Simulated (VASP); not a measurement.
Here is a VASP 6.6.1 calculation.

INCAR

```
PREC = Accurate
ENCUT = 410
EDIFF = 1E-6
ISMEAR = 0
SIGMA = 0.1
LREAL = False
LASPH = True
NELM = 120
ALGO = Normal
ISIF = 2
LWAVE = False
LCHARG = True
LDIPOL = True
IDIPOL = 3
DIPOL = 0.5 0.5 0.500
LELF = True
LVHAR = True
LVACPOTAV = True
NBANDS = 16
GGA_COMPAT = False
NELMDL = -8
```

The input KPOINTS:

```
regular mesh
0
Gamma
  12 12 1
```

The input POSCAR:

```
SiGe
1.0
    3.7810000000      0.0000000000      0.0000000000
   -1.8905000000      3.2744420517      0.0000000000
    0.0000000000      0.0000000000     28.0000000000
Si Ge
1 1
Direct
    0.3333333333      0.6666666667      0.5000000000
    0.6666666667      0.3333333333      0.5000000000
```

Potentials or basis: VASP PAW LDA potentials, release 64 (Si, Ge_d).

Command:

```bash
$ cat potpaw_LDA.64/Si/POTCAR potpaw_LDA.64/Ge_d/POTCAR > POTCAR
$ mpirun -np 1 vasp_std > vasp.out
```

**Question.** Predict the band gap on the k mesh.

**Answer.** 0.08 eV.

**Question.** Predict the ionisation potential of the upper face.

**Answer.** 4.68 eV.

Caveat: semilocal functionals underestimate gaps, and a narrow one can read as zero.

Time and hardware: the LDA single point behind this (2 atoms in its input) took 2.8 min of wall time on one MPI rank of Intel Xeon (Emerald Rapids). The host was shared with other jobs.
